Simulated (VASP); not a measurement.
ZrC, 2 atoms in the cell. It takes space group Fm-3m (No. 225, cubic). Conventional cell: a = 4.709 Å, b = 4.709 Å, c = 4.709 Å, α = 90.00°, β = 90.00°, γ = 90.00°. Zr (site symmetry m-3m) has 6 C at 2.35 Å within 3.1 Å. Within 3.1 Å of C (site symmetry m-3m) lie 6 Zr at 2.35 Å. 

| Property | Result |
| --- | --- |
| Program | VASP 6.6.1 |
| Task | single point |
| Functional | PBE |
| Potentials or basis | VASP PAW PBE potentials, release 64 (Zr_sv, C) |
| Cutoff | 600 eV |
| k mesh | 10 × 10 × 10 |
| Occupations | fermi-dirac, width 0.05 eV |
| Spin | no spin polarisation |
| Dipole correction | no |
| Further INCAR settings | ALGO = Normal; EDIFF = 1e-06; NBANDS = 15 |

Potentials or basis: VASP PAW PBE potentials, release 64 (Zr_sv, C).

The run is started by

```console
$ cat potpaw_PBE.64/Zr_sv/POTCAR potpaw_PBE.64/C/POTCAR > POTCAR
$ mpirun -np 1 vasp_std > vasp.out
```

Hardware: 1 thread of Intel Xeon 8259CL, on a shared host.

Question: Estimate the wall time of this run.

Answer: Run time: 35 s on 1 thread of Intel Xeon 8259CL, with other jobs on the host, peak memory 0.14 GiB. Counts: scf iterations 14, k points 47.
